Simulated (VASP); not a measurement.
# GaSb in VASP: a series of runs

Runs on GaSb. Level: PBE+D3(BJ). Tasks: single point.

Everything below comes from runs of VASP 6.6.1. Logs are shortened: lines on timing, memory, paths and dates and some standing lists are left out, and cuts for length are marked.

**1. The cell of the first run**

The cell holds a slab with vacuum, 2 atoms: a = 4.106 Å, b = 4.106 Å, c = 28.000 Å, α = 90.00°, β = 90.00°, γ = 120.00°.

**2. Single point, PBE+D3(BJ)**

File INCAR:

```
ALGO     = Normal         # electronic algorithm
DIPOL    = 0.5 0.5 0.500
EDIFF    = 1E-6           # SCF threshold, eV
ENCUT    = 400            # plane-wave cutoff, eV
GGA      = PE             # functional
GGA_COMPAT= False        
IDIPOL   = 3            
ISIF     = 2              # what is computed and relaxed
ISMEAR   = 0              # smearing method
IVDW     = 12             # dispersion correction
LASPH    = True           # aspherical terms in the spheres
LCHARG   = False          # write CHGCAR
LDIPOL   = True         
LREAL    = False          # projectors in reciprocal space
LWAVE    = False          # write WAVECAR
NBANDS   = 16             # bands
NELM     = 120            # most SCF steps
NELMDL   = -8           
PREC     = Accurate       # precision mode
SIGMA    = 0.01           # smearing width, eV
```

File KPOINTS:

```
k-points
0
Gamma
  9 9 1
```

File POSCAR:

```
GaSb
1.0
    4.1060000000      0.0000000000      0.0000000000
   -2.0530000000      3.5559003079      0.0000000000
    0.0000000000      0.0000000000     28.0000000000
Ga Sb
1 1
Direct
    0.3333333333      0.6666666667      0.5053928571
    0.6666666667      0.3333333333      0.4946071429
```

Potentials or basis: VASP PAW PBE potentials, release 64 (Ga_d, Sb).

Run with:

```console
cat potpaw_PBE.64/Ga_d/POTCAR potpaw_PBE.64/Sb/POTCAR > POTCAR
mpirun -np 1 vasp_std > vasp.out
```

OUTCAR:

```text
EDIFF = 1E-6
   ENCUT = 400
   GGA = PE
   ISIF = 2
   ISMEAR = 0
   IVDW = 12
   LASPH = True
   LREAL = False
   NELM = 120
   NELMDL = -8
   PREC = Accurate
 IVDW          = 12

 ion  position               nearest neighbor table
   1  0.333  0.667  0.505-   2 2.39   2 2.39   2 2.39
   2  0.667  0.333  0.495-   1 2.39   1 2.39   1 2.39

  LATTYP: Found a hexagonal cell.
 ALAT       =     4.1060000000
 C/A-ratio  =     6.8192888456

  Lattice vectors:

 A1 = (   4.1060000000,   0.0000000000,   0.0000000000)
 A2 = (  -2.0530000000,   3.5559003079,   0.0000000000)
 A3 = (   0.0000000000,   0.0000000000,  28.0000000000)

Analysis of symmetry for initial positions (statically):
=====================================================================
 Subroutine PRICEL returns:
 Original cell was already a primitive cell.

 Routine SETGRP: Setting up the symmetry group for a
 hexagonal supercell.

 Subroutine GETGRP returns: Found  6 space group operations
 (whereof  6 operations were pure point group operations)
 out of a pool of 24 trial point group operations.

The static configuration has the point symmetry C_3v.

Analysis of symmetry for dynamics (positions and initial velocities):
=====================================================================
 Subroutine PRICEL returns:
 Original cell was already a primitive cell.

 Routine SETGRP: Setting up the symmetry group for a
 hexagonal supercell.

 Subroutine GETGRP returns: Found  6 space group operations
 (whereof  6 operations were pure point group operations)
 out of a pool of 24 trial point group operations.

The dynamic configuration has the point symmetry C_3v.

 Subroutine INISYM returns: Found  6 space group operations
 (whereof  6 operations are pure point group operations),
 and found     1 'primitive' translations

----------------------------------------------------------------------------------------

                                     Primitive cell

  volume of cell :     408.8147

  direct lattice vectors                    reciprocal lattice vectors
     4.106000000  0.000000000  0.000000000     0.243546030  0.140611366  0.000000000
    -2.053000000  3.555900308  0.000000000     0.000000000  0.281222732  0.000000000
     0.000000000  0.000000000 28.000000000     0.000000000  0.000000000  0.035714286

  length of vectors
     4.106000000  4.106000000 28.000000000     0.281222732  0.281222732  0.035714286

  position of ions in fractional coordinates (direct lattice)
     0.333333333  0.666666667  0.505392857
     0.666666667  0.333333333  0.494607143

  ion indices of the primitive-cell ions
   primitive index   ion index
                 1           1
                 2           2

----------------------------------------------------------------------------------------

 KPOINTS: k-points

Automatic generation of k-mesh.
 Grid dimensions read from file:
 generate k-points for:    9    9    1

 Generating k-lattice:

  Cartesian coordinates                     Fractional coordinates (reciprocal lattice)
     0.027060670  0.015623485  0.000000000     0.111111111  0.000000000  0.000000000
     0.000000000  0.031246970  0.000000000     0.000000000  0.111111111  0.000000000
     0.000000000  0.000000000  0.035714286     0.000000000  0.000000000  1.000000000

  Length of vectors
     0.031246970  0.031246970  0.035714286

  Shift w.r.t. Gamma in fractional coordinates (k-lattice)
     0.000000000  0.000000000  0.000000000

 Subroutine IBZKPT returns following result:
 ===========================================

 Found     12 irreducible k-points:

 Following reciprocal coordinates:
            Coordinates               Weight
  0.000000  0.000000  0.000000      1.000000
  0.111111 -0.000000  0.000000      6.000000
  0.222222 -0.000000  0.000000      6.000000
  0.333333 -0.000000  0.000000      6.000000
  0.444444 -0.000000  0.000000      6.000000
  0.111111  0.111111  0.000000      6.000000
  0.222222  0.111111  0.000000     12.000000
  0.333333  0.111111  0.000000     12.000000
  0.444444  0.111111  0.000000      6.000000
  0.222222  0.222222  0.000000      6.000000
  0.333333  0.222222  0.000000     12.000000
  0.333333  0.333333  0.000000      2.000000
   k-points           NKPTS =     12   k-points in BZ     NKDIM =     12   number of bands    NBANDS=     16
   number of dos      NEDOS =    301   number of ions     NIONS =      2
   total plane-waves  NPLWV = 150528
   dimension x,y,z NGX =    28 NGY =   28 NGZ =  192
   dimension x,y,z NGXF=    56 NGYF=   56 NGZF=  384
   ions per type =               1   1
   NGX,Y,Z   is equivalent  to a cutoff of  11.34, 11.34, 11.40 a.u.
   NGXF,Y,Z  is equivalent  to a cutoff of  22.67, 22.67, 22.80 a.u.
 SYSTEM =  unknown system
   PREC   = accura    normal or accurate (medium, high low for compatibility)
   ISTART =      0    job   : 0-new  1-cont  2-samecut
   ICHARG =      2    charge: 1-file 2-atom 10-const
   ISPIN  =      1    spin polarized calculation?
   LNONCOLLINEAR =      F non collinear calculations
   LSORBIT =      F    spin-orbit coupling
   LASPH  =      T    aspherical Exc in radial PAW
   ENCUT  =  400.0 eV  29.40 Ry    5.42 a.u.   6.70  6.70 45.66*2*pi/ulx,y,z
   NELM   =    120;   NELMIN=  2; NELMDL= -8     # of ELM steps
   EDIFF  = 0.1E-05   stopping-criterion for ELM
   LREAL  =      F    real-space projection
   EDIFFG = 0.1E-04   stopping-criterion for IOM
   NSW    =      0    number of steps for IOM
   IBRION =     -1    ionic relax: 0-MD 1-quasi-New 2-CG
   NFREE  =      0    steps in history (QN), initial steepest desc. (CG)
   ISIF   =      2    stress and relaxation
   ISYM   =      2    0-nonsym 1-usesym 2-fastsym
   POTIM  = 0.5000    time-step for ionic-motion
   TEBEG  =    0.0;   TEEND  =   0.0 temperature during run
   PSTRESS=    0.0 pullay stress
   NELECT =      18.0000    total number of electrons
   NUPDOWN=      -1.0000    fix difference up-down
   EMIN   =  10.00;   EMAX   =-10.00  energy-range for DOS
   EFERMI =   0.00;   METHOD = LEGACY
   ISMEAR =     0;   SIGMA  =   0.01  broadening in eV -4-tet -1-fermi 0-gaus
   EFERMI_NEDOS =   21; number of points for ismear=-14 and -15
   IALGO  =     38    algorithm
   IMIX   =      4    mixing-type and parameters
     AMIX     =   0.40;   BMIX     =  1.00
     AMIX_MAG =   1.60;   BMIX_MAG =  1.00
  volume/ion in A,a.u.               =     204.41      1379.41
  Fermi-wavevector in a.u.,A,eV,Ry     =   0.578083  1.092418  4.546793  0.334180
  Thomas-Fermi vector in A             =   1.621246
   LORBIT       =      0    0 simple, 1 ext, 2 COOP (PROOUT), +10 PAW based schemes
   GGA     = PE    functional components
   LHFCALC =     F    Hartree Fock is set to
   AEXX    =    0.0000 exact exchange contribution
   IVDW    =    12    specifies the selected vdW correction
   LEPSILON=     F    determine dielectric tensor
   LRPA    =     F    only Hartree local field effects (RPA)
 non-spin polarized calculation
 Gauss-broadening in eV      SIGMA  =   0.01
  energy-cutoff  :      400.00
  volume of cell :      408.81
 maximum number of plane-waves:      7477
 NGX is ok and might be reduce to    28
   NGX = 13   NGY = 13   NGZ = 91

 number of electron      18.0000002 magnetization

 dipolmoment           0.000000      0.000000     -0.021222 electrons x Angstroem

 Free energy of the ion-electron system (eV)
  ---------------------------------------------------
  ext. energy  EPLUGINS =         0.00000000
  ---------------------------------------------------
  free energy    TOTEN  =        -6.00235691 eV

  energy without entropy =       -6.00235691  energy(sigma->0) =       -6.00235691

 E-fermi :  -3.4942     XC(G=0):  -1.6464

 val. band max:       -3.5658053478   @ k =   0.3333   0.3333   0.0000
 cond. band min:      -2.1739487374   @ k =   0.0000   0.0000   0.0000
 fundamental gap:      1.3918566104
 Fermi energy:        -3.4941878633

 k-point     1 :       0.0000    0.0000    0.0000
  band No.  band energies     occupation
      1     -18.7128      2.00000
      2     -18.6785      2.00000
      3     -18.6785      2.00000
      4     -18.5786      2.00000
      5     -18.5786      2.00000
      6     -14.7028      2.00000
[... 8 lines left out ...]
     15       1.2978      0.00000
     16       1.7815      0.00000

 k-point     2 :       0.1111   -0.0000    0.0000
  band No.  band energies     occupation
      1     -18.7152      2.00000
      2     -18.6729      2.00000
      3     -18.6717      2.00000
      4     -18.5804      2.00000
      5     -18.5788      2.00000
      6     -14.5727      2.00000
[... 8 lines left out ...]
     15       1.4394      0.00000
     16       1.9163      0.00000

 k-point     3 :       0.2222   -0.0000    0.0000
  band No.  band energies     occupation
      1     -18.7213      2.00000
      2     -18.6587      2.00000
      3     -18.6548      2.00000
      4     -18.5846      2.00000
      5     -18.5790      2.00000
      6     -14.1878      2.00000
[... 8 lines left out ...]
     15       2.2616      0.00000
     16       2.3678      0.00000

 k-point     4 :       0.3333   -0.0000    0.0000
  band No.  band energies     occupation
      1     -18.7284      2.00000
      2     -18.6425      2.00000
      3     -18.6369      2.00000
      4     -18.5891      2.00000
      5     -18.5792      2.00000
      6     -13.5832      2.00000
[... 8 lines left out ...]
     15       3.0821      0.00000
     16       3.2263      0.00000
[... 96 lines left out ...]
 k-point    10 :       0.2222    0.2222    0.0000
  band No.  band energies     occupation
      1     -18.7260      2.00000
      2     -18.6438      2.00000
      3     -18.6260      2.00000
      4     -18.5902      2.00000
      5     -18.5805      2.00000
      6     -13.2381      2.00000
[... 8 lines left out ...]
     15       2.9633      0.00000
     16       3.1019      0.00000

 k-point    11 :       0.3333    0.2222    0.0000
  band No.  band energies     occupation
      1     -18.7272      2.00000
      2     -18.6340      2.00000
      3     -18.6214      2.00000
      4     -18.5916      2.00000
      5     -18.5815      2.00000
      6     -12.6424      2.00000
[... 8 lines left out ...]
     15       3.8756      0.00000
     16       4.0942      0.00000

 k-point    12 :       0.3333    0.3333    0.0000
  band No.  band energies     occupation
      1     -18.7259      2.00000
      2     -18.6300      2.00000
      3     -18.6218      2.00000
      4     -18.5917      2.00000
      5     -18.5827      2.00000
      6     -12.3655      2.00000
[... 8 lines left out ...]
     15       3.7899      0.00000
     16       3.8977      0.00000

------------------------ aborting loop because EDIFF is reached ----------------------------------------

 vacuum level on the upper side and lower side of the slab       (xc-potential included)        -0.135         0.123

 Edisp (eV)   -0.32430

 E8    (eV) :    -0.1625

  FORCE on cell =-STRESS in cart. coord.  units (eV):
  Direction    XX          YY          ZZ          XY          YZ          ZX
  --------------------------------------------------------------------------------------
  -------------------------------------------------------------------------------------
  Total       6.45751     6.45751     0.16940    -0.00000     0.00000     0.00000
  in kB      25.30750    25.30750     0.66389    -0.00000     0.00000     0.00000
  external pressure =       17.09 kB  Pullay stress =        0.00 kB

 VOLUME and BASIS-vectors are now :
 -----------------------------------------------------------------------------
  energy-cutoff  :      400.00
  volume of cell :      408.81
      direct lattice vectors                 reciprocal lattice vectors
     4.106000000  0.000000000  0.000000000     0.243546030  0.140611366  0.000000000
    -2.053000000  3.555900308  0.000000000     0.000000000  0.281222732  0.000000000
     0.000000000  0.000000000 28.000000000     0.000000000  0.000000000  0.035714286

 POSITION                                       TOTAL-FORCE (eV/Angst)
 -----------------------------------------------------------------------------------
     -0.00000      2.37060     14.15100        -0.000000      0.000000      0.751987
      2.05300      1.18530     13.84900         0.000000     -0.000000     -0.751987
 -----------------------------------------------------------------------------------
    total drift:                               -0.000001     -0.000000     -0.000568

  FREE ENERGIE OF THE ION-ELECTRON SYSTEM (eV)
  ---------------------------------------------------
  free  energy   TOTEN  =        -6.3266612955 eV

  energy  without entropy=       -6.3266612955  energy(sigma->0) =       -6.32666130

 vacuum level on the upper side and lower side of the slab         1.151         1.415
```

It took 2.8 min on 1 thread of Intel Xeon (Emerald Rapids), shared host; peak memory 0.37 GiB.

Results:

```
Free energy                : -6.3267 eV
Largest force              : 0.752 eV/Å
Band gap on the k mesh     : 1.39 eV (least direct gap 1.48 eV)
Dispersion energy per atom : -0.162 eV
```

Forces in eV/Å, atoms in the order of the input:
```
Ga   0.000  0.000  0.752
Sb   0.000  0.000 -0.752
```

Levels at points of the mesh, in eV from the valence-band top:
```tsv
k point	band 6	band 7	band 8	band 9	band 10	band 11	band 12	band 13
(0.00, 0.00, 0.00)	-11.14	-2.55	-0.39	-0.39	1.39	3.41	4.29	4.29
```

Caveat: spin-orbit coupling is left out, which moves the levels of the heavy elements.

**3. Single point, PBE+D3(BJ)**

This run uses another cell than the first one.

File INCAR:

```
ALGO = Normal
DIPOL = 0.5 0.5 0.500
EDIFF = 1E-6
ENCUT = 400
GGA = PE
GGA_COMPAT = F
IDIPOL = 3
ISIF = 2
ISMEAR = 0
IVDW = 12
LASPH = T
LCHARG = F
LDIPOL = T
LREAL = F
LWAVE = F
NBANDS = 16
NELM = 120
NELMDL = -8
PREC = Accurate
SIGMA = 0.01
```

KPOINTS is that of step 2.

File POSCAR:

```
GaSb
1.0
    4.0230000000      0.0000000000      0.0000000000
   -2.0115000000      3.4840201994      0.0000000000
    0.0000000000      0.0000000000     28.0000000000
Ga Sb
1 1
Direct
    0.3333333333      0.6666666667      0.5107857143
    0.6666666667      0.3333333333      0.4892142857
```

Potentials or basis: VASP PAW PBE potentials, release 64 (Ga_d, Sb).

Run with:

```console
cat potpaw_PBE.64/Ga_d/POTCAR potpaw_PBE.64/Sb/POTCAR > POTCAR
mpirun -np 1 vasp_std > vasp.out
```

Wall time 90 s (1 thread of Intel Xeon (Emerald Rapids), shared host); peak memory 0.4 GiB.

Results (log left out):

* Free energy: -6.3367 eV
* Largest force: 1.051 eV/Å
* Band gap on the k mesh: 1.09 eV (least direct gap 1.37 eV)
* Dispersion energy per atom: -0.169 eV

Forces in eV/Å, atoms in the order of the input:
```
Ga   0.000  0.000  1.051
Sb   0.000  0.000 -1.051
```

Levels at points of the mesh, in eV from the valence-band top:
```csv
k point,band 5,band 6,band 7,band 8,band 9,band 10,band 11,band 12,band 13,band 14
"(0.00, 0.00, 0.00)",-14.91,-11.24,-3.03,0.00,0.00,2.13,2.70,4.27,4.48,4.48
```

Caveat: spin-orbit coupling is left out, which moves the levels of the heavy elements.

**4. Single point, PBE+D3(BJ)**

This run uses another cell than the first one.

File INCAR:

```
ALGO = Normal ; DIPOL = 0.5 0.5 0.500
EDIFF = 1E-6 ; ENCUT = 400
GGA = PE ; GGA_COMPAT = F
IDIPOL = 3 ; ISIF = 2
ISMEAR = 0 ; IVDW = 12
LASPH = T ; LCHARG = F
LDIPOL = T ; LREAL = F
LWAVE = F ; NBANDS = 16
NELM = 120 ; NELMDL = -8
PREC = Accurate ; SIGMA = 0.01
```

KPOINTS is that of step 3.

File POSCAR:

```
GaSb
1.0
    4.6100000000      0.0000000000      0.0000000000
   -2.3050000000      3.9923771114      0.0000000000
    0.0000000000      0.0000000000     28.0000000000
Ga Sb
1 1
Direct
    0.3333333333      0.6666666667      0.5053928571
    0.6666666667      0.3333333333      0.4946071429
```

Run with:

```console
cat potpaw_PBE.64/Ga_d/POTCAR potpaw_PBE.64/Sb/POTCAR > POTCAR
mpirun -np 1 vasp_std > vasp.out
```

Run time: 2.8 min. Hardware: 1 thread of Intel Xeon 8481C, shared host; peak memory 0.43 GiB.

The run converged. Its results:

```
Free energy                : -6.6591 eV
Largest force              : 0.312 eV/Å
Band gap on the k mesh     : zero (bands 9 and 10 overlap by 0.82 eV)
Dispersion energy per atom : -0.123 eV
```

Forces in eV/Å, atoms in the order of the input:
```
Ga   0.000  0.000  0.312
Sb   0.000  0.000 -0.312
```

Levels at points of the mesh, in eV from the Fermi level:
```tsv
k point	band 6	band 7	band 8	band 9	band 10	band 11	band 12	band 13
(0.00, 0.00, 0.00)	-9.89	-2.05	-0.92	-0.82	-0.82	3.48	3.48	3.58
```

Caveat: spin-orbit coupling is left out, which moves the levels of the heavy elements.

**5. Overview**

| cell | gap on the mesh (eV) | largest force (eV/Å) |
| --- | --- | --- |
| a = 4.106, b = 4.106, c = 28.000 Å, angles 90.0, 90.0, 120.0°, 2 atoms, atomic positions A | 1.39 | 0.75 |
| a = 4.023, b = 4.023, c = 28.000 Å, angles 90.0, 90.0, 120.0°, 2 atoms, atomic positions B | 1.09 | 1.05 |
| a = 4.610, b = 4.610, c = 28.000 Å, angles 90.0, 90.0, 120.0°, 2 atoms, atomic positions A | none | 0.31 |

Alike in all rows: task single point; level PBE+D3(BJ); potentials or basis VASP PAW PBE potentials, release 64 (Ga_d, Sb); no spin polarisation; k mesh 9 × 9 × 1; cutoff (eV) 400; smearing gaussian 0.01 eV.

Caveats: spin-orbit coupling is left out, which moves the levels of the heavy elements.

Absolute energies hang on the potentials; compare differences alone.

The gap in the log of VASP goes by the Fermi energy; the results here count the filled bands.